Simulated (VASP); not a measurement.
# InSb (F-43m) in VASP: further runs

InSb is run at these levels: LDA; tasks: single point, relaxation of cell and atoms.

Program: VASP 6.6.1. These are calculated values, not measurements. Logs are shortened: lines on timing, memory, paths and dates and some standing lists are left out, and cuts for length are marked.

**1. The cell of the first run**

The structure is cubic, space group F-43m (No. 216). The conventional cell has a = 6.450 Å, b = 6.450 Å, c = 6.450 Å, α = 90.00°, β = 90.00°, γ = 90.00°. Within 3.7 Å of In (site symmetry -43m) lie 4 Sb at 2.79 Å. Sb (site symmetry -43m) has 4 In at 2.79 Å within 3.7 Å.

**2. Single point, LDA**

INCAR

```
SYSTEM = InSb
PREC = Accurate ; ENCUT = 500
EDIFF = 1E-6 ; ISMEAR = -1
SIGMA = 0.05 ; LREAL = .False.
LASPH = .True. ; NELM = 120
ALGO = Normal ; ISIF = 2
LWAVE = .False. ; LCHARG = .True.
GGA = CA ; LELF = .True.
LVHAR = .True. ; NBANDS = 16
GGA_COMPAT = .False.
```

KPOINTS

```
Automatic mesh
0
Gamma
  10 10 10
  0 0 0
```

POSCAR

```
InSb
1.0
    3.2251392316      3.2251392316      0.0000000000
   -3.2251392316      3.2251392316      0.0000000000
    0.0000000000      3.2251392316      3.2251392316
In Sb
1 1
Direct
    0.0000000000      0.0000000000      0.0000000000
    0.7500000000      0.2500000000      0.5000000000
```

Potentials or basis: VASP PAW LDA potentials, release 64 (In_d, Sb).

Run with:

```bash
$ cat potpaw_LDA.64/In_d/POTCAR potpaw_LDA.64/Sb/POTCAR > POTCAR
$ mpirun -np 1 vasp_std > vasp.out
```

OUTCAR:

```text
SYSTEM = InSb
   PREC = Accurate
   ENCUT = 500
   EDIFF = 1E-6
   ISMEAR = -1
   LREAL = .False.
   LASPH = .True.
   NELM = 120
   ISIF = 2
   GGA = CA

 ion  position               nearest neighbor table
   1  0.000  0.000  0.000-   2 2.79   2 2.79   2 2.79   2 2.79
   2  0.750  0.250  0.500-   1 2.79   1 2.79   1 2.79   1 2.79

  LATTYP: Found a face centered cubic cell.
 ALAT       =     6.4502784632

  Lattice vectors:

 A1 = (   0.0000000000,   3.2251392316,   3.2251392316)
 A2 = (   3.2251392316,   0.0000000000,   3.2251392316)
 A3 = (   3.2251392316,   3.2251392316,   0.0000000000)

Analysis of symmetry for initial positions (statically):
=====================================================================
 Subroutine PRICEL returns:
 Original cell was already a primitive cell.

 Routine SETGRP: Setting up the symmetry group for a
 face centered cubic supercell.

 Subroutine GETGRP returns: Found 24 space group operations
 (whereof 24 operations were pure point group operations)
 out of a pool of 48 trial point group operations.

The static configuration has the point symmetry T_d .

Analysis of symmetry for dynamics (positions and initial velocities):
=====================================================================
 Subroutine PRICEL returns:
 Original cell was already a primitive cell.

 Routine SETGRP: Setting up the symmetry group for a
 face centered cubic supercell.

 Subroutine GETGRP returns: Found 24 space group operations
 (whereof 24 operations were pure point group operations)
 out of a pool of 48 trial point group operations.

The dynamic configuration has the point symmetry T_d .

 Subroutine INISYM returns: Found 24 space group operations
 (whereof 24 operations are pure point group operations),
 and found     1 'primitive' translations

----------------------------------------------------------------------------------------

                                     Primitive cell

  volume of cell :      67.0927

  direct lattice vectors                    reciprocal lattice vectors
     3.225139232  3.225139232  0.000000000     0.155032067  0.155032067 -0.155032067
    -3.225139232  3.225139232  0.000000000    -0.155032067  0.155032067 -0.155032067
     0.000000000  3.225139232  3.225139232     0.000000000  0.000000000  0.310064133

  length of vectors
     4.561035642  4.561035642  4.561035642     0.268523416  0.268523416  0.310064133

  position of ions in fractional coordinates (direct lattice)
     0.000000000  0.000000000  0.000000000
     0.750000000  0.250000000  0.500000000

  ion indices of the primitive-cell ions
   primitive index   ion index
                 1           1
                 2           2

----------------------------------------------------------------------------------------

 KPOINTS: Automatic mesh

Automatic generation of k-mesh.
 Grid dimensions read from file:
 generate k-points for:   10   10   10

 Generating k-lattice:

  Cartesian coordinates                     Fractional coordinates (reciprocal lattice)
     0.015503207  0.015503207 -0.015503207     0.100000000  0.000000000  0.000000000
    -0.015503207  0.015503207 -0.015503207     0.000000000  0.100000000  0.000000000
     0.000000000  0.000000000  0.031006413     0.000000000  0.000000000  0.100000000

  Length of vectors
     0.026852342  0.026852342  0.031006413

  Shift w.r.t. Gamma in fractional coordinates (k-lattice)
     0.000000000  0.000000000  0.000000000

 Subroutine IBZKPT returns following result:
 ===========================================

 Found     47 irreducible k-points:

 Following reciprocal coordinates:
            Coordinates               Weight
  0.000000  0.000000  0.000000      1.000000
  0.100000  0.000000  0.000000      8.000000
  0.200000  0.000000  0.000000      8.000000
  0.300000  0.000000  0.000000      8.000000
  0.400000  0.000000  0.000000      8.000000
  0.500000  0.000000  0.000000      4.000000
[... 16 lines left out ...]
  0.300000  0.300000  0.000000     12.000000
  0.400000  0.300000  0.000000     24.000000
 [... further k-points ...]
   k-points           NKPTS =     47   k-points in BZ     NKDIM =     47   number of bands    NBANDS=     16
   number of dos      NEDOS =    301   number of ions     NIONS =      2
   total plane-waves  NPLWV =  46656
   dimension x,y,z NGX =    36 NGY =   36 NGZ =   36
   dimension x,y,z NGXF=    72 NGYF=   72 NGZF=   72
   ions per type =               1   1
   NGX,Y,Z   is equivalent  to a cutoff of  13.12, 13.12, 13.12 a.u.
   NGXF,Y,Z  is equivalent  to a cutoff of  26.24, 26.24, 26.24 a.u.
 SYSTEM =  InSb
   PREC   = accura    normal or accurate (medium, high low for compatibility)
   ISTART =      0    job   : 0-new  1-cont  2-samecut
   ICHARG =      2    charge: 1-file 2-atom 10-const
   ISPIN  =      1    spin polarized calculation?
   LNONCOLLINEAR =      F non collinear calculations
   LSORBIT =      F    spin-orbit coupling
   LASPH  =      T    aspherical Exc in radial PAW
   ENCUT  =  500.0 eV  36.75 Ry    6.06 a.u.   8.32  8.32  8.32*2*pi/ulx,y,z
   NELM   =    120;   NELMIN=  2; NELMDL= -5     # of ELM steps
   EDIFF  = 0.1E-05   stopping-criterion for ELM
   LREAL  =      F    real-space projection
   EDIFFG = 0.1E-04   stopping-criterion for IOM
   NSW    =      0    number of steps for IOM
   IBRION =     -1    ionic relax: 0-MD 1-quasi-New 2-CG
   NFREE  =      0    steps in history (QN), initial steepest desc. (CG)
   ISIF   =      2    stress and relaxation
   ISYM   =      2    0-nonsym 1-usesym 2-fastsym
   POTIM  = 0.5000    time-step for ionic-motion
   TEBEG  =    0.0;   TEEND  =   0.0 temperature during run
   PSTRESS=    0.0 pullay stress
   NELECT =      18.0000    total number of electrons
   NUPDOWN=      -1.0000    fix difference up-down
   EMIN   =  10.00;   EMAX   =-10.00  energy-range for DOS
   EFERMI =   0.00;   METHOD = LEGACY
   ISMEAR =    -1;   SIGMA  =   0.05  broadening in eV -4-tet -1-fermi 0-gaus
   EFERMI_NEDOS =   21; number of points for ismear=-14 and -15
   IALGO  =     38    algorithm
   IMIX   =      4    mixing-type and parameters
     AMIX     =   0.40;   BMIX     =  1.00
     AMIX_MAG =   1.60;   BMIX_MAG =  1.00
  volume/ion in A,a.u.               =      33.55       226.38
  Fermi-wavevector in a.u.,A,eV,Ry     =   1.055862  1.995290 15.168384  1.114845
  Thomas-Fermi vector in A             =   2.191076
   LORBIT       =      0    0 simple, 1 ext, 2 COOP (PROOUT), +10 PAW based schemes
   GGA     = CA    functional components
   LHFCALC =     F    Hartree Fock is set to
   AEXX    =    0.0000 exact exchange contribution
   IVDW    =     0    specifies the selected vdW correction
   LEPSILON=     F    determine dielectric tensor
   LRPA    =     F    only Hartree local field effects (RPA)
 non-spin polarized calculation
  energy-cutoff  :      500.00
  volume of cell :       67.09
 maximum number of plane-waves:      1724
 NGX is ok and might be reduce to    36

 number of electron      17.9999996 magnetization

 Free energy of the ion-electron system (eV)
  ---------------------------------------------------
  ext. energy  EPLUGINS =         0.00000000
  ---------------------------------------------------
  free energy    TOTEN  =        -8.21577361 eV

  energy without entropy =       -8.21542165  energy(sigma->0) =       -8.21559763

 E-fermi :   5.0975     XC(G=0):  -9.0484

 val. band max:        5.0327840306   @ k =   0.0000   0.0000   0.0000
 cond. band min:       5.4768814096   @ k =   0.5000   0.0000   0.0000
 fundamental gap:      0.4440973790
 Fermi energy:         5.0974631457

 k-point     1 :       0.0000    0.0000    0.0000
  band No.  band energies     occupation
      1      -9.5551      2.00000
      2      -9.5551      2.00000
      3      -9.5551      2.00000
      4      -9.4640      2.00000
      5      -9.4640      2.00000
      6      -5.8255      2.00000
[... 8 lines left out ...]
     15      13.3193      0.00000
     16      13.3193      0.00000

 k-point     2 :       0.1000    0.0000    0.0000
  band No.  band energies     occupation
      1      -9.5603      2.00000
      2      -9.5529      2.00000
      3      -9.5529      2.00000
      4      -9.4643      2.00000
      5      -9.4643      2.00000
      6      -5.7323      2.00000
[... 8 lines left out ...]
     15      12.6438      0.00000
     16      12.6438      0.00000

 k-point     3 :       0.2000    0.0000    0.0000
  band No.  band energies     occupation
      1      -9.5737      2.00000
      2      -9.5472      2.00000
      3      -9.5472      2.00000
      4      -9.4645      2.00000
      5      -9.4645      2.00000
      6      -5.4633      2.00000
[... 8 lines left out ...]
     15      12.2500      0.00000
     16      12.2500      0.00000

 k-point     4 :       0.3000    0.0000    0.0000
  band No.  band energies     occupation
      1      -9.5900      2.00000
      2      -9.5409      2.00000
      3      -9.5409      2.00000
      4      -9.4640      2.00000
      5      -9.4640      2.00000
      6      -5.0592      2.00000
[... 8 lines left out ...]
     15      12.5034      0.00000
     16      12.5034      0.00000
[... 324 lines left out ...]
 k-point    22 :      -0.2000    0.2000    0.0000
  band No.  band energies     occupation
      1      -9.5879      2.00000
      2      -9.5392      2.00000
      3      -9.5392      2.00000
      4      -9.4704      2.00000
      5      -9.4608      2.00000
      6      -5.3395      2.00000
[... 8 lines left out ...]
     15      12.8534      0.00000
     16      13.7105      0.00000

 k-point    23 :       0.3000    0.3000    0.0000
  band No.  band energies     occupation
      1      -9.6180      2.00000
      2      -9.5271      2.00000
      3      -9.5236      2.00000
      4      -9.4685      2.00000
      5      -9.4644      2.00000
      6      -4.1431      2.00000
[... 8 lines left out ...]
     15      12.3455      0.00000
     16      15.4882      0.00000

 k-point    24 :       0.4000    0.3000    0.0000
  band No.  band energies     occupation
      1      -9.6254      2.00000
      2      -9.5229      2.00000
      3      -9.5181      2.00000
      4      -9.4733      2.00000
      5      -9.4612      2.00000
      6      -3.9444      2.00000
[... 8 lines left out ...]
     15      13.2506      0.00000
     16      15.4278      0.00000

 [... further k-points ...]

------------------------ aborting loop because EDIFF is reached ----------------------------------------

  FORCE on cell =-STRESS in cart. coord.  units (eV):
  Direction    XX          YY          ZZ          XY          YZ          ZX
  --------------------------------------------------------------------------------------
  -------------------------------------------------------------------------------------
  Total        0.0336790      0.0336790      0.0336790     -0.0000000     -0.0000000      0.0000000
  in kB        0.8042570      0.8042570      0.8042570     -0.0000000     -0.0000000      0.0000000
  external PRESSURE =       0.8042570 kB  Pullay stress =       0.0000000 kB

 VOLUME and BASIS-vectors are now :
 -----------------------------------------------------------------------------
  energy-cutoff  :      500.00
  volume of cell :       67.09
      direct lattice vectors                 reciprocal lattice vectors
     3.225139232  3.225139232  0.000000000     0.155032067  0.155032067 -0.155032067
    -3.225139232  3.225139232  0.000000000    -0.155032067  0.155032067 -0.155032067
     0.000000000  3.225139232  3.225139232     0.000000000  0.000000000  0.310064133

 POSITION                                       TOTAL-FORCE (eV/Angst)
 -----------------------------------------------------------------------------------
      0.00000      0.00000      0.00000         0.000000      0.000000      0.000000
      1.61257      4.83771      1.61257        -0.000000     -0.000000     -0.000000
 -----------------------------------------------------------------------------------
    total drift:                                0.000000     -0.000000      0.000000

  FREE ENERGIE OF THE ION-ELECTRON SYSTEM (eV)
  ---------------------------------------------------
  free  energy   TOTEN  =        -8.2157736069 eV

  energy  without entropy=       -8.2154216538  energy(sigma->0) =       -8.21559763
```

Run time: 41 s. Hardware: 1 thread of Intel Xeon 8481C, shared host; peak memory 0.2 GiB.

Results:

* Free energy: -8.2158 eV
* Pressure: 0.1 GPa
* Band gap on the k mesh: zero (filled and empty bands touch)

Caveat: semilocal functionals underestimate gaps, and a narrow one can read as zero; spin-orbit coupling is left out, which moves the levels of the heavy elements.

**3. Relaxation of cell and atoms, LDA**

This run uses another cell than the first one, of 33.98 Å³/atom.

INCAR

```
ALGO = Normal
EDIFF = 1E-7
EDIFFG = -0.002
ENCUT = 500
GGA_COMPAT = F
IBRION = 2
ISIF = 3
ISMEAR = -1
LASPH = T
LCHARG = F
LREAL = F
LWAVE = F
NELM = 120
NELMIN = 4
NSW = 100
PREC = Accurate
SIGMA = 0.05
```

KPOINTS

```
k-points
0
Gamma
  10 10 10
```

POSCAR

```
InSb
1.0
    3.2391000000      3.2391000000      0.0000000000
   -3.2391000000      3.2391000000      0.0000000000
    0.0000000000      3.2391000000      3.2391000000
In Sb
1 1
Direct
    0.0000000000      0.0000000000      0.0000000000
    0.7500000000      0.2500000000      0.5000000000
```

Potentials or basis: VASP PAW LDA potentials, release 64 (In_d, Sb).

Run with:

```bash
$ cat potpaw_LDA.64/In_d/POTCAR potpaw_LDA.64/Sb/POTCAR > POTCAR
$ mpirun -np 1 vasp_std > vasp.out
```

Run time: 60 s. Hardware: 1 thread of Intel Xeon 8481C, shared host; peak memory 0.21 GiB.

The run converged. Its results:

- Free energy: -8.2160 eV
- Relaxed volume: 33.61 Å³/atom
- Relaxed cell: a = 4.564 Å, b = 4.564 Å, c = 4.564 Å, α = 60.00°, β = 60.00°, γ = 90.00°
- Space group after relaxing (to 0.1 Å): F-43m (No. 216)
- Energy gained by relaxing: 0.6 meV/atom
- Ionic steps: 3
- Pressure after relaxing: 0.0 GPa
- Band gap on the k mesh: zero (filled and empty bands touch)

The path:
| step | energy change (eV) | largest force (eV/Å) | pressure (GPa) | volume (Å³) |
| --- | --- | --- | --- | --- |
| 1 | 0.0000 | 0.0000 | -0.51 | 67.97 |
| 2 | -0.0010 | 0.0000 | 0.22 | 66.90 |
| 3 | -0.0012 | 0.0000 | 0.00 | 67.22 |

Final structure:
```
In Sb
1.0
     3.22713    3.22713    0.00000
    -3.22713    3.22713    0.00000
     0.00000    3.22713    3.22713
In Sb
1 1
Direct
  0.00000 0.00000 0.00000
  0.75000 0.25000 0.50000
```

Levels at points of the mesh, in eV from the Fermi level:
```tsv
k point	band 7	band 8	band 9	band 10	band 11	band 12
(0.00, 0.00, 0.00)	-0.37	-0.06	-0.06	-0.06	2.84	2.84
(0.50, 0.00, 0.00)	-5.79	-1.10	-1.10	0.38	3.70	3.70
(0.50, 0.50, 0.00)	-6.09	-2.38	-2.38	1.16	1.18	8.05
```

Caveat: semilocal functionals underestimate gaps, and a narrow one can read as zero; spin-orbit coupling is left out, which moves the levels of the heavy elements.

The gap in the log of VASP goes by the Fermi energy; the results here count the filled bands.